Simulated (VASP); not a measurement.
MgSe3, 4 atoms in the cell. Symmetry: P6/mmm, No. 191, hexagonal system. Conventional cell: a = 5.201 Å, b = 5.201 Å, c = 5.215 Å, α = 90.00°, β = 90.00°, γ = 120.00°. Mg (site symmetry 6/mmm) has 8 Se at 2.61 to 3.00 Å within 3.4 Å. Se (site symmetry -6m2) has 3 Mg at 3.00 Å and 9 Se at 3.00 to 3.98 Å within 4.0 Å. Se (site symmetry 6/mmm) has 2 Mg at 2.61 Å within 3.4 Å. The cell was generated, and may not be a known phase.

```yaml
Program: VASP 6.6.1
Task: single point
Functional: PBE
Potentials_or_basis: VASP PAW PBE potentials, release 64 (Mg, Se)
Cutoff: 520 eV
k_mesh: 6 × 6 × 4
Occupations: gaussian, width 0.1 eV
Spin: no spin polarisation
Dipole_correction: no
Further_INCAR_settings: ALGO = Normal; EDIFF = 1e-06; NBANDS = 18
```

Potentials or basis: VASP PAW PBE potentials, release 64 (Mg, Se).

Launch:

```sh
$ cat potpaw_PBE.64/Mg/POTCAR potpaw_PBE.64/Se/POTCAR > POTCAR
$ mpirun -np 1 vasp_std > vasp.out
```

Hardware: 1 thread of Intel(R) Xeon(R) 6975P-C (Granite Rapids), with other jobs on the host.

Estimate the wall time of this run.

It took 29 s on 1 thread of Intel(R) Xeon(R) 6975P-C (Granite Rapids) (shared host), peak memory 0.24 GiB. Counts: scf iterations 13, k points 21.
